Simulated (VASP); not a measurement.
The system is BiPd3.

```
Bi Pd
1.0
     0.00000    3.26500    3.26500
     3.26500    0.00000    3.26500
     3.26500    3.26500    0.00000
Bi Pd
1 3
Cartesian
  0.0000 0.0000 0.0000
  3.2650 3.2650 3.2650
  1.6325 1.6325 1.6325
  4.8975 4.8975 4.8975
```

```yaml
Program: VASP 6.6.1
Task: relaxation of cell and atoms
Functional: PBEsol
Potentials_or_basis: VASP PAW PBE potentials, release 64 (Bi_d, Pd)
Cutoff: 500 eV
k_mesh: 5 × 5 × 5
Occupations: fermi-dirac, width 0.05 eV
Spin: no spin polarisation
```

At the start: pressure -4.1 GPa; volume 17.40 Å³/atom.

Q: Where does the relaxation end?

A: Over 3 steps the energy falls by 6.7 meV/atom and the volume is 16.90 Å³/atom (-2.9 %); space group Fm-3m (No. 225, to 0.1 Å) before and after.

The path:
```csv
step,energy change (eV),largest force (eV/Å),pressure (GPa),volume (Å³)
1,0.0000,0.0000,-4.10,69.61
2,0.0145,0.0000,5.81,65.22
3,-0.0267,0.0000,-0.03,67.60
```

Final structure:
```cif
data_structure
_symmetry_space_group_name_H-M 'P 1'
_symmetry_Int_Tables_number 1
_cell_length_a 4.5724
_cell_length_b 4.5724
_cell_length_c 4.5724
_cell_angle_alpha 60.000
_cell_angle_beta 60.000
_cell_angle_gamma 60.000
_cell_volume 67.60
loop_
_atom_site_label
_atom_site_type_symbol
_atom_site_fract_x
_atom_site_fract_y
_atom_site_fract_z
_atom_site_occupancy
Bi1 Bi 0.00000 0.00000 0.00000 1
Pd1 Pd 0.50000 0.50000 0.50000 1
Pd2 Pd 0.25000 0.25000 0.25000 1
Pd3 Pd 0.75000 0.75000 0.75000 1
```

Caveat: the PAW data sets were made with another functional, which shifts forces and pressure a little.

Run time: the PBEsol cell relaxation behind this (4 atoms in its input) needed 52 s of wall time on one MPI rank of Intel Xeon Platinum 8488C (Sapphire Rapids). Command: `mpirun -np 1 vasp_std > vasp.out`. The host was shared, so the time is rough.
